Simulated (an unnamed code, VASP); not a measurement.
## Two plane-wave programs on Mg8O9

File INCAR:

```
  ALGO = Normal
  EDIFF = 1E-6
  EDIFFG = -0.03
  ENCUT = 520
  GGA = PE
  IBRION = 2
  ISIF = 2
  ISMEAR = 0
  ISPIN = 2
  IVDW = 12
  KPAR = 4
  LASPH = True
  LCHARG = False
  LORBIT = 11
  LREAL = Auto
  LWAVE = False
  MAGMOM = 0 0 0 0 0 0 0 0 0 0 0 0 0 0 0 0 1
  NELM = 150
  NSW = 80
  PREC = Accurate
  SIGMA = 0.05
```

KPOINTS

```
k-points
0
Gamma
  3 3 3
```

POSCAR

```
Mg8O9
1.0
    0.0000000000      4.3030000000      4.3030000000
    4.3030000000      0.0000000000      4.3030000000
    4.3030000000      4.3030000000      0.0000000000
Mg O
8 9
Direct
    0.0000000000      0.0000000000      0.0000000000
    0.0000000000      0.0000000000      0.5000000000
    0.0000000000      0.5000000000      0.0000000000
    0.0000000000      0.5000000000      0.5000000000
    0.5000000000      0.0000000000      0.0000000000
    0.5000000000      0.0000000000      0.5000000000
    0.5000000000      0.5000000000      0.0000000000
    0.5000000000      0.5000000000      0.5000000000
    0.2500000000      0.2500000000      0.2500000000
    0.2500000000      0.2500000000      0.7500000000
    0.2500000000      0.7500000000      0.2500000000
    0.2500000000      0.7500000000      0.7500000000
    0.7500000000      0.2500000000      0.2500000000
    0.7500000000      0.2500000000      0.7500000000
    0.7500000000      0.7500000000      0.2500000000
    0.7500000000      0.7500000000      0.7500000000
    0.8669841000      0.8703081000      0.3699868000
```

Input for the unnamed code:

```yaml
crystal:
  lattice:
    - [0.0, 4.303, 4.303]
    - [4.303, 0.0, 4.303]
    - [4.303, 4.303, 0.0]
  atoms:
    - { symbol: Mg, position: [0.0, 0.0, 0.0] }
    - { symbol: O, position: [0.25, 0.25, 0.25] }
    - { symbol: Mg, position: [0.0, 0.0, 0.5] }
    - { symbol: O, position: [0.25, 0.25, 0.75] }
    - { symbol: Mg, position: [0.0, 0.5, 0.0] }
    - { symbol: O, position: [0.25, 0.75, 0.25] }
    - { symbol: Mg, position: [0.0, 0.5, 0.5] }
    - { symbol: O, position: [0.25, 0.75, 0.75] }
    - { symbol: Mg, position: [0.5, 0.0, 0.0] }
    - { symbol: O, position: [0.75, 0.25, 0.25] }
    - { symbol: Mg, position: [0.5, 0.0, 0.5] }
    - { symbol: O, position: [0.75, 0.25, 0.75] }
    - { symbol: Mg, position: [0.5, 0.5, 0.0] }
    - { symbol: O, position: [0.75, 0.75, 0.25] }
    - { symbol: Mg, position: [0.5, 0.5, 0.5] }
    - { symbol: O, position: [0.75, 0.75, 0.75] }
    - { symbol: O, position: [0.8669841, 0.8703081, 0.3699868], spin: 1.0 }
magnetization:
  spin_polarized: true
basis:
  ecutwfc: 420.0
kpoints:
  mp_grid: { grid: [3, 3, 3] }
hamiltonian:
  xc: pbe
  dispersion: d3bj
  pseudopotentials: { kind: paw, paw: { folder: soft_1 } }
scf:
  occupations: { method: gaussian, width: 0.05 }
  lower_state_search: "off"
relax:
  f_tol: 0.03
  max_steps: 60
  adjacent_minimum: "off"
output:
  write_density: true
  write_potential: true
  elf: true
  volumetric_format: npy
```

Alike in both runs: task relaxation of the atoms; functional PBE; dispersion D3(BJ); k mesh 3 × 3 × 3; occupations gaussian, width 0.05 eV; collinear spin.

|  | VASP | unnamed code |
| --- | --- | --- |
| version | VASP 6.6.1 | unnamed code |
| potentials or method | VASP PAW PBE potentials, release 64 (Mg, O) | scalar-relativistic, plane waves, PAW |
| plane-wave cutoff (eV) | 520 | 420 |
| valence electrons in the cell | 70 | 134 |

VASP gave:

| Item | Value |
| --- | --- |
| gap on the k mesh at the Fermi level, each at its own relaxed structure (eV) | 3.38 |
| net moment per atom (μB) | 0.00 |

Task: Which values does the unnamed code return?

Result: gap on the k mesh at the Fermi level, each at its own relaxed structure (eV): 3.41; net moment per atom (μB): 0.00.

VASP's potentials hold 70 valence electrons a cell and the unnamed code's 134, so a difference there can come from the potentials and not from the codes. The unnamed code's warnings: seeded moment not kept.

The k mesh is coarse, so the values compare programs but aren't converged.

Time and hardware:

- unnamed code: 128 s of wall time on 4 threads of an Arm Neoverse V2, started by `dft run input.yaml --threads 4 --pin off --max-ram 10240MiB --backend cpu --events-out ev --progress --plain --runs-dir out`.

Each run was timed once on a host shared with other jobs, which can slow it. The unnamed code's time covers its whole relaxation, of 10 steps. The unnamed code was a development build.
